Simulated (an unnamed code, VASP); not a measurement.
# Os: VASP beside the unnamed code

The input POSCAR:

```
Os
1.0
    2.7393806551      0.0000000000      0.0000000000
   -1.3696903275      2.3723732379      0.0000000000
    0.0000000000      0.0000000000      4.3138178725
Os
2
Direct
    0.3333333333      0.6666666667      0.2500000000
    0.6666666667      0.3333333333      0.7500000000
```

File INCAR.step1:

```
SYSTEM = Os
  PREC = Accurate
  ENCUT = 620
  ISMEAR = 0
  SIGMA = 0.03
  LREAL = .FALSE.
  LASPH = .TRUE.
  NELM = 120
  NBANDS = 23
  GGA = PE
  ALGO = Normal
  EDIFF = 1E-5
  LWAVE = .TRUE.
  LCHARG = .FALSE.
  GGA_COMPAT = .FALSE.
```

Contents of INCAR.step2:

```
SYSTEM = Os
  PREC = Accurate
  ENCUT = 620
  EDIFF = 1E-6
  ISMEAR = 0
  SIGMA = 0.03
  LREAL = .FALSE.
  LASPH = .TRUE.
  NELM = 120
  ALGO = Normal
  ISIF = 2
  LWAVE = .FALSE.
  LCHARG = .FALSE.
  METAGGA = R2SCAN
  LMIXTAU = .TRUE.
  NBANDS = 23
  ISTART = 1
  GGA_COMPAT = .FALSE.
```

The input KPOINTS:

```
regular mesh
0
G
  13 13 7
  0 0 0
```

Input for the unnamed code:

```yaml
crystal:
  lattice:
    - [2.7393806551, 0.0, 0.0]
    - [-1.3696903275, 2.3723732379, 0.0]
    - [0.0, 0.0, 4.3138178725]
  atoms:
    - { symbol: Os, position: [0.3333333333, 0.6666666667, 0.25] }
    - { symbol: Os, position: [0.6666666667, 0.3333333333, 0.75] }
hamiltonian:
  xc: r2scan
  pseudopotentials:
    kind: paw
    paw:
      Os: "pseudopotentials/Os.paw"
basis:
  ecutwfc: 500
  fft_grid_basis: typed
kpoints:
  mp_grid: { grid: [13, 13, 7], shift: [0, 0, 0] }
magnetization:
  spin_polarized: false
scf:
  occupations: { method: gaussian, width: 0.03 }
  lower_state_search: "off"
output:
  stress: true
```

Alike in both runs: task single point; functional r2SCAN; k mesh 13 × 13 × 7; occupations gaussian, width 0.03 eV; no spin polarisation.

|  | VASP | unnamed code |
| --- | --- | --- |
| version | VASP 6.6.1 | unnamed code |
| potentials or method | VASP PAW PBE potentials, release 64 (Os_sv_GW) | plane waves (500 eV) with PAW, scalar-relativistic |
| plane-wave cutoff (eV) | 620 | 500 |
| valence electrons in the cell | 32 | 32 |

```csv
,VASP,unnamed code,unnamed code less VASP
pressure (GPa),-1.0,-0.2,+0.75
"traceless stress, the component that is largest in VASP (GPa)",-0.19,-0.20,-0.002
```

VASP's potentials were made for PBE, not for r2SCAN. With one functional, cell and mesh, what is left measures potentials, basis and numerics.

Neither program's run includes spin-orbit coupling.

Cost of the runs:

- unnamed code: 2.5 s of wall time on 2 threads of an Arm Neoverse V2, started by `dft run input.yaml --threads 2 --pin off --max-ram 5120MiB --backend cpu --events-out ev --progress --plain --runs-dir out`.

Each run was timed once on a shared host, so it is rough. A run may also have computed things that aren't shown. The unnamed code was a development build. These times show the scale of the cost.
